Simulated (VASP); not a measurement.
# Ba2CrMoF6 (Fm-3m) in VASP: single point with r2SCAN

Aim: the single point of Ba2CrMoF6 with r2SCAN.

All numbers are computed with VASP 6.6.1; they aren't measurements. Logs are shortened: lines on timing, memory, paths and dates and some standing lists are left out, and cuts for length are marked.

**1. The cell of the first run**

Symmetry: Fm-3m, No. 225, cubic system. The conventional cell has a = 8.407 Å, b = 8.407 Å, c = 8.407 Å, α = 90.00°, β = 90.00°, γ = 90.00°. Within 2.9 Å of Cr (site symmetry m-3m) lie 6 F at 2.22 Å. F (site symmetry 4mm) has 1 Mo at 1.98 Å and 1 Cr at 2.22 Å within 2.6 Å. Mo (site symmetry m-3m) has 6 F at 1.98 Å within 2.6 Å. Ba (site symmetry -43m) has 12 F at 2.97 Å and 4 Cr at 3.64 Å and 4 Mo at 3.64 Å within 3.9 Å.

**2. Single point, r2SCAN**

POSCAR reads:

```
Ba2CrMoF6
1.0
    0.0000000000      4.2032727200      4.2032727200
    4.2032727200      0.0000000000      4.2032727200
    4.2032727200      4.2032727200      0.0000000000
Cr F Mo Ba
1 6 1 2
Direct
    0.0000000000      0.0000000000      0.0000000000
    0.7357000000      0.2643000000      0.2643000000
    0.2643000000      0.7357000000      0.2643000000
    0.2643000000      0.7357000000      0.7357000000
    0.7357000000      0.2643000000      0.7357000000
    0.2643000000      0.2643000000      0.7357000000
    0.7357000000      0.7357000000      0.2643000000
    0.5000000000      0.5000000000      0.5000000000
    0.2500000000      0.2500000000      0.2500000000
    0.7500000000      0.7500000000      0.7500000000
```

INCAR.step1 reads:

```
ALGO = Normal
EDIFF = 1E-4
ENCUT = 520
GGA = PE
ISMEAR = 1
LASPH = True
LCHARG = False
LREAL = False
LWAVE = True
NBANDS = 55
NELM = 60
PREC = Accurate
SIGMA = 0.1476
```

INCAR.step2 reads:

```
ALGO = Normal
EDIFF = 1E-6
ENCUT = 520
ISIF = 2
ISMEAR = 1
ISTART = 1
LASPH = True
LCHARG = True
LELF = True
LMIXTAU = True
LREAL = False
LVHAR = True
LWAVE = False
METAGGA = R2SCAN
NBANDS = 55
NELM = 60
PREC = Accurate
SIGMA = 0.1476
```

KPOINTS reads:

```
k-points
0
Gamma
  7 7 7
```

Potentials or basis: VASP PAW PBE potentials, release 64 (Cr_pv, F, Mo_sv, Ba_sv).

Started as:

```sh
$ cat potpaw_PBE.64/Cr_pv/POTCAR potpaw_PBE.64/F/POTCAR potpaw_PBE.64/Mo_sv/POTCAR potpaw_PBE.64/Ba_sv/POTCAR > POTCAR
$ cp INCAR.step1 INCAR
$ mpirun -np 1 vasp_std > vasp.out
$ cp INCAR.step2 INCAR
$ mpirun -np 1 vasp_std > vasp.out
```

OUTCAR:

```text
EDIFF = 1E-6
   ENCUT = 520
   ISIF = 2
   ISMEAR = 1
   ISTART = 1
   LASPH = True
   LREAL = False
   METAGGA = R2SCAN
   NELM = 60
   PREC = Accurate

 ion  position               nearest neighbor table
   1  0.000  0.000  0.000-   2 2.22   3 2.22   4 2.22   5 2.22   6 2.22   7 2.22  10 3.64  10 3.64
                            10 3.64   9 3.64   9 3.64   9 3.64  10 3.64   9 3.64
   2  0.736  0.264  0.264-   8 1.98   1 2.22   9 2.97   9 2.97  10 2.97  10 2.97
   3  0.264  0.736  0.264-   8 1.98   1 2.22   9 2.97   9 2.97  10 2.97  10 2.97
   4  0.264  0.736  0.736-   8 1.98   1 2.22   9 2.97   9 2.97  10 2.97  10 2.97
   5  0.736  0.264  0.736-   8 1.98   1 2.22   9 2.97   9 2.97  10 2.97  10 2.97
   6  0.264  0.264  0.736-   8 1.98   1 2.22   9 2.97   9 2.97  10 2.97  10 2.97
   7  0.736  0.736  0.264-   8 1.98   1 2.22   9 2.97   9 2.97  10 2.97  10 2.97
   8  0.500  0.500  0.500-   2 1.98   3 1.98   4 1.98   5 1.98   6 1.98   7 1.98   9 3.64   9 3.64
                             9 3.64  10 3.64  10 3.64  10 3.64  10 3.64   9 3.64
   9  0.250  0.250  0.250-   2 2.97   3 2.97   6 2.97   4 2.97   5 2.97   6 2.97   3 2.97   4 2.97
                             7 2.97   2 2.97   5 2.97   7 2.97   1 3.64   8 3.64   8 3.64   1 3.64
  10  0.750  0.750  0.750-   3 2.97   4 2.97   6 2.97   2 2.97   5 2.97   6 2.97   2 2.97   3 2.97
                             7 2.97   4 2.97   5 2.97   7 2.97   8 3.64   8 3.64   8 3.64   1 3.64

  LATTYP: Found a face centered cubic cell.
 ALAT       =     8.4065454400

  Lattice vectors:

 A1 = (   0.0000000000,   4.2032727200,   4.2032727200)
 A2 = (   4.2032727200,   0.0000000000,   4.2032727200)
 A3 = (   4.2032727200,   4.2032727200,   0.0000000000)

Analysis of symmetry for initial positions (statically):
=====================================================================
 Subroutine PRICEL returns:
 Original cell was already a primitive cell.

 Routine SETGRP: Setting up the symmetry group for a
 face centered cubic supercell.

 Subroutine GETGRP returns: Found 48 space group operations
 (whereof 48 operations were pure point group operations)
 out of a pool of 48 trial point group operations.

The static configuration has the point symmetry O_h .

Analysis of symmetry for dynamics (positions and initial velocities):
=====================================================================
 Subroutine PRICEL returns:
 Original cell was already a primitive cell.

 Routine SETGRP: Setting up the symmetry group for a
 face centered cubic supercell.

 Subroutine GETGRP returns: Found 48 space group operations
 (whereof 48 operations were pure point group operations)
 out of a pool of 48 trial point group operations.

The dynamic configuration has the point symmetry O_h .

 Subroutine INISYM returns: Found 48 space group operations
 (whereof 48 operations are pure point group operations),
 and found     1 'primitive' translations

----------------------------------------------------------------------------------------

                                     Primitive cell

  volume of cell :     148.5227

  direct lattice vectors                    reciprocal lattice vectors
     0.000000000  4.203272720  4.203272720    -0.118954927  0.118954927  0.118954927
     4.203272720  0.000000000  4.203272720     0.118954927 -0.118954927  0.118954927
     4.203272720  4.203272720  0.000000000     0.118954927  0.118954927 -0.118954927

  length of vectors
     5.944325287  5.944325287  5.944325287     0.206035978  0.206035978  0.206035978

  position of ions in fractional coordinates (direct lattice)
     0.000000000  0.000000000  0.000000000
     0.735700000  0.264300000  0.264300000
     0.264300000  0.735700000  0.264300000
     0.264300000  0.735700000  0.735700000
     0.735700000  0.264300000  0.735700000
     0.264300000  0.264300000  0.735700000
     0.735700000  0.735700000  0.264300000
     0.500000000  0.500000000  0.500000000
     0.250000000  0.250000000  0.250000000
     0.750000000  0.750000000  0.750000000

  ion indices of the primitive-cell ions
   primitive index   ion index
                 1           1
                 2           2
                 3           3
                 4           4
                 5           5
                 6           6
                 7           7
                 8           8
                 9           9
                10          10

----------------------------------------------------------------------------------------

 KPOINTS: k-points

Automatic generation of k-mesh.
 Grid dimensions read from file:
 generate k-points for:    7    7    7

 Generating k-lattice:

  Cartesian coordinates                     Fractional coordinates (reciprocal lattice)
    -0.016993561  0.016993561  0.016993561     0.142857143  0.000000000  0.000000000
     0.016993561 -0.016993561  0.016993561     0.000000000  0.142857143  0.000000000
     0.016993561  0.016993561 -0.016993561     0.000000000  0.000000000  0.142857143

  Length of vectors
     0.029433711  0.029433711  0.029433711

  Shift w.r.t. Gamma in fractional coordinates (k-lattice)
     0.000000000  0.000000000  0.000000000

 Subroutine IBZKPT returns following result:
 ===========================================

 Found     20 irreducible k-points:

 Following reciprocal coordinates:
            Coordinates               Weight
  0.000000  0.000000  0.000000      1.000000
  0.142857  0.000000  0.000000      8.000000
  0.285714  0.000000  0.000000      8.000000
  0.428571  0.000000  0.000000      8.000000
  0.142857  0.142857  0.000000      6.000000
  0.285714  0.142857  0.000000     24.000000
[... 12 lines left out ...]
 -0.428571  0.428571  0.142857     24.000000
 -0.285714  0.428571  0.142857     24.000000
   k-points           NKPTS =     20   k-points in BZ     NKDIM =     20   number of bands    NBANDS=     55
   number of dos      NEDOS =    301   number of ions     NIONS =     10
   total plane-waves  NPLWV = 110592
   dimension x,y,z NGX =    48 NGY =   48 NGZ =   48
   dimension x,y,z NGXF=    96 NGYF=   96 NGZF=   96
   ions per type =               1   6   1   2
   NGX,Y,Z   is equivalent  to a cutoff of  13.42, 13.42, 13.42 a.u.
   NGXF,Y,Z  is equivalent  to a cutoff of  26.85, 26.85, 26.85 a.u.
 SYSTEM =  unknown system
   PREC   = accura    normal or accurate (medium, high low for compatibility)
   ISTART =      1    job   : 0-new  1-cont  2-samecut
   ICHARG =      0    charge: 1-file 2-atom 10-const
   ISPIN  =      1    spin polarized calculation?
   LNONCOLLINEAR =      F non collinear calculations
   LSORBIT =      F    spin-orbit coupling
   LASPH  =      T    aspherical Exc in radial PAW
   ENCUT  =  520.0 eV  38.22 Ry    6.18 a.u.  11.05 11.05 11.05*2*pi/ulx,y,z
   NELM   =     60;   NELMIN=  2; NELMDL=  0     # of ELM steps
   EDIFF  = 0.1E-05   stopping-criterion for ELM
   LREAL  =      F    real-space projection
   EDIFFG = 0.1E-04   stopping-criterion for IOM
   NSW    =      0    number of steps for IOM
   IBRION =     -1    ionic relax: 0-MD 1-quasi-New 2-CG
   NFREE  =      0    steps in history (QN), initial steepest desc. (CG)
   ISIF   =      2    stress and relaxation
   ISYM   =      2    0-nonsym 1-usesym 2-fastsym
   POTIM  = 0.5000    time-step for ionic-motion
   TEBEG  =    0.0;   TEEND  =   0.0 temperature during run
   PSTRESS=    0.0 pullay stress
   NELECT =      88.0000    total number of electrons
   NUPDOWN=      -1.0000    fix difference up-down
   EMIN   =  10.00;   EMAX   =-10.00  energy-range for DOS
   EFERMI =   0.00;   METHOD = LEGACY
   ISMEAR =     1;   SIGMA  =   0.15  broadening in eV -4-tet -1-fermi 0-gaus
   EFERMI_NEDOS =   21; number of points for ismear=-14 and -15
   IALGO  =     38    algorithm
   IMIX   =      4    mixing-type and parameters
     AMIX     =   0.40;   BMIX     =  1.00
     AMIX_MAG =   1.60;   BMIX_MAG =  1.00
  volume/ion in A,a.u.               =      14.85       100.23
  Fermi-wavevector in a.u.,A,eV,Ry     =   1.375007  2.598386 25.723766  1.890643
  Thomas-Fermi vector in A             =   2.500382
   LORBIT       =      0    0 simple, 1 ext, 2 COOP (PROOUT), +10 PAW based schemes
   METAGGA = R2SCAN    functional components
   LHFCALC =     F    Hartree Fock is set to
   AEXX    =    0.0000 exact exchange contribution
   IVDW    =     0    specifies the selected vdW correction
   LEPSILON=     F    determine dielectric tensor
   LRPA    =     F    only Hartree local field effects (RPA)
 non-spin polarized calculation
 Methfessel and Paxton  Order N= 1 SIGMA  =   0.15
  energy-cutoff  :      520.00
  volume of cell :      148.52
 maximum number of plane-waves:      4015
 NGX is ok and might be reduce to    48
   NGX = 23   NGY = 23   NGZ = 23

 number of electron      87.9999973 magnetization

 Free energy of the ion-electron system (eV)
  ---------------------------------------------------
  ext. energy  EPLUGINS =         0.00000000
  ---------------------------------------------------
  free energy    TOTEN  =      -132.14243825 eV

  energy without entropy =     -132.13351850  energy(sigma->0) =     -132.13946500

 E-fermi :   7.4506     XC(G=0): -11.0298

 val. band max:        7.4463309307   @ k =   0.2857   0.0000   0.0000
 cond. band min:       7.4772026801   @ k =  -0.1429   0.1429   0.0000
 fundamental gap:      0.0308717494
 Fermi energy:         7.4506124602

 k-point     1 :       0.0000    0.0000    0.0000
  band No.  band energies     occupation
      1     -55.7016      2.00000
      2     -36.7282      2.00000
      3     -36.7276      2.00000
      4     -36.7269      2.00000
      5     -29.5657      2.00000
      6     -29.5657      2.00000
[... 47 lines left out ...]
     54      10.8401      0.00000
     55      10.8401      0.00000

 k-point     2 :       0.1429    0.0000    0.0000
  band No.  band energies     occupation
      1     -55.7016      2.00000
      2     -36.7282      2.00000
      3     -36.7276      2.00000
      4     -36.7268      2.00000
      5     -29.5662      2.00000
      6     -29.5657      2.00000
[... 47 lines left out ...]
     54      10.6677      0.00000
     55      10.8211      0.00000

 k-point     3 :       0.2857    0.0000    0.0000
  band No.  band energies     occupation
      1     -55.7016      2.00000
      2     -36.7282      2.00000
      3     -36.7276      2.00000
      4     -36.7268      2.00000
      5     -29.5673      2.00000
      6     -29.5658      2.00000
[... 920 lines left out ...]
 k-point    19 :      -0.4286    0.4286    0.1429
  band No.  band energies     occupation
      1     -55.7016      2.00000
      2     -36.7282      2.00000
      3     -36.7276      2.00000
      4     -36.7269      2.00000
      5     -29.5674      2.00000
      6     -29.5664      2.00000
[... 47 lines left out ...]
     54      10.4931      0.00000
     55      10.5970      0.00000

 k-point    20 :      -0.2857    0.4286    0.1429
  band No.  band energies     occupation
      1     -55.7016      2.00000
      2     -36.7282      2.00000
      3     -36.7276      2.00000
      4     -36.7269      2.00000
      5     -29.5670      2.00000
      6     -29.5670      2.00000
[... 47 lines left out ...]
     54      10.2845     -0.00000
     55      10.4558      0.00000

------------------------ aborting loop because EDIFF is reached ----------------------------------------

  FORCE on cell =-STRESS in cart. coord.  units (eV):
  Direction    XX          YY          ZZ          XY          YZ          ZX
  --------------------------------------------------------------------------------------
  -------------------------------------------------------------------------------------
  Total        8.7319334      8.7319334      8.7319334      0.0000000      0.0000000      0.0000000
  in kB       94.1950961     94.1950961     94.1950961      0.0000000      0.0000000      0.0000000
  external PRESSURE =      94.1950961 kB  Pullay stress =       0.0000000 kB

 VOLUME and BASIS-vectors are now :
 -----------------------------------------------------------------------------
  energy-cutoff  :      520.00
  volume of cell :      148.52
      direct lattice vectors                 reciprocal lattice vectors
     0.000000000  4.203272720  4.203272720    -0.118954927  0.118954927  0.118954927
     4.203272720  0.000000000  4.203272720     0.118954927 -0.118954927  0.118954927
     4.203272720  4.203272720  0.000000000     0.118954927  0.118954927 -0.118954927

 POSITION                                       TOTAL-FORCE (eV/Angst)
 -----------------------------------------------------------------------------------
      0.00000      0.00000      0.00000         0.000000      0.000000      0.000000
      2.22185      4.20327      4.20327        -3.336992      0.000000      0.000000
      4.20327      2.22185      4.20327         0.000000     -3.336992      0.000000
      6.18470      4.20327      4.20327         3.336992      0.000000      0.000000
      4.20327      6.18470      4.20327         0.000000      3.336992      0.000000
      4.20327      4.20327      2.22185         0.000000      0.000000     -3.336992
      4.20327      4.20327      6.18470         0.000000      0.000000      3.336992
      4.20327      4.20327      4.20327         0.000000      0.000000      0.000000
      2.10164      2.10164      2.10164         0.000000      0.000000      0.000000
      6.30491      6.30491      6.30491         0.000000      0.000000      0.000000
 -----------------------------------------------------------------------------------
    total drift:                               -0.000000      0.000000      0.000000

  FREE ENERGIE OF THE ION-ELECTRON SYSTEM (eV)
  ---------------------------------------------------
  free  energy   TOTEN  =      -132.1424382547 eV

  energy  without entropy=     -132.1335185018  energy(sigma->0) =     -132.13946500
```

It took 6.4 min on 1 thread of Intel Xeon 6975P-C (Granite Rapids), shared host; peak memory 0.45 GiB.

What came out:

- Free energy: -132.1424 eV
- Pressure: 9.4 GPa
- Largest force: 3.337 eV/Å
- Band gap on the k mesh: zero (bands 44 and 45 overlap by 0.49 eV)

Forces on the atoms (eV/Å):
```
Cr   0.000  0.000  0.000
F   -3.337  0.000  0.000
F    0.000 -3.337  0.000
F    3.337  0.000  0.000
F    0.000  3.337  0.000
F    0.000  0.000 -3.337
F    0.000  0.000  3.337
Mo   0.000  0.000  0.000
Ba   0.000  0.000  0.000
Ba   0.000  0.000  0.000
```

Caveat: the cell stands under pressure; the PAW data sets were made with another functional, which shifts forces and pressure a little; spin-orbit coupling is left out, which moves the levels of the heavy elements; the run has no spin polarisation; semilocal functionals often make such compounds metallic where correlation or magnetic order opens a gap, which also shifts bond lengths. With open d or f shells a metallic result of r2SCAN can be an artefact of self-interaction; +U or a hybrid may open a gap.
